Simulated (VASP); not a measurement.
Here is a VASP 6.6.1 calculation.

Contents of POSCAR:

```
LiTlS2
1.0
    8.1316930000      0.0000000000      0.0000000000
    0.0000000000      8.1316930000      0.0000000000
    0.0000000000      0.0000000000      5.7174760000
Li S Tl
4 8 4
Direct
    0.0129867175      0.0009429771      0.0133438251
   -0.0192065785      0.5020429325      0.0158890042
    0.4998869239     -0.0128058204     -0.0101831647
    0.5091169822      0.5121905119     -0.0073054963
   -0.0070526519      0.2601832115      0.2250174727
    0.2589647691      0.0032911966      0.7701522490
   -0.0152930023      0.7482611555      0.2247199638
    0.2491413535      0.5044287825      0.7655203100
    0.5078857502      0.2405609754      0.2281414037
    0.7630505726      0.0006185674      0.7621291283
    0.5010865511      0.7483783512      0.2366002061
    0.7573924643      0.4947327697      0.7609240511
    0.2487810349      0.2488340374      0.4988659331
    0.2498981454      0.7495260827      0.5019821684
    0.7499053395      0.2519069522      0.5042095498
    0.7478818986      0.7499445687      0.4998821158
```

INCAR.step1

```
PREC = Accurate
ENCUT = 520
ISMEAR = -1
SIGMA = 0.146
LREAL = Auto
LASPH = True
NELM = 80
NBANDS = 70
GGA = PE
ALGO = Normal
EDIFF = 1E-4
LWAVE = True
LCHARG = False
```

The input INCAR.step2:

```
PREC = Accurate
ENCUT = 520
EDIFF = 1E-6
ISMEAR = -1
SIGMA = 0.146
LREAL = Auto
LASPH = True
NELM = 80
ALGO = Normal
ISIF = 2
LWAVE = False
LCHARG = False
METAGGA = R2SCAN
LMIXTAU = True
NBANDS = 70
ISTART = 1
```

KPOINTS

```
regular mesh
0
Gamma
  2 2 2
```

Potentials or basis: VASP PAW PBE potentials, release 64 (Li_sv, S, Tl_d).

Run with:

```bash
$ cat potpaw_PBE.64/Li_sv/POTCAR potpaw_PBE.64/S/POTCAR potpaw_PBE.64/Tl_d/POTCAR > POTCAR
$ cp INCAR.step1 INCAR
$ mpirun -np 1 vasp_std > vasp.out
$ cp INCAR.step2 INCAR
$ mpirun -np 1 vasp_std > vasp.out
```

**Question.** Estimate the largest force.

**Answer.** 0.959 eV/Å.

**Question.** Estimate the band gap on the k mesh.

**Answer.** 1.18 eV.

Forces in eV/Å, atoms in the order of the input:
```
Li  -0.170  0.074 -0.067
Li   0.451  0.055 -0.248
Li   0.386  0.219  0.086
Li  -0.121 -0.401  0.029
S    0.524 -0.424  0.279
S   -0.302 -0.208 -0.144
S    0.920  0.214  0.163
S   -0.065 -0.270  0.260
S   -0.494  0.233 -0.020
S   -0.129 -0.176  0.342
S   -0.289  0.029 -0.200
S   -0.305  0.571  0.323
Tl   0.100  0.300 -0.431
Tl  -0.446  0.104 -0.310
Tl  -0.095 -0.420 -0.373
Tl   0.036  0.101  0.313
```

Caveat: the k points lie up to 0.55 Å⁻¹ apart; the atoms stand as in a frame of molecular dynamics; the PAW data sets were made with another functional, which shifts forces and pressure a little; spin-orbit coupling is left out, which moves the levels of the heavy elements. A k mesh can miss the band edges.

Time and hardware: the r2SCAN single point behind this (16 atoms in its input) needed 10 min on one MPI rank of Intel Xeon 6975P-C (Granite Rapids). The host was shared with other jobs.
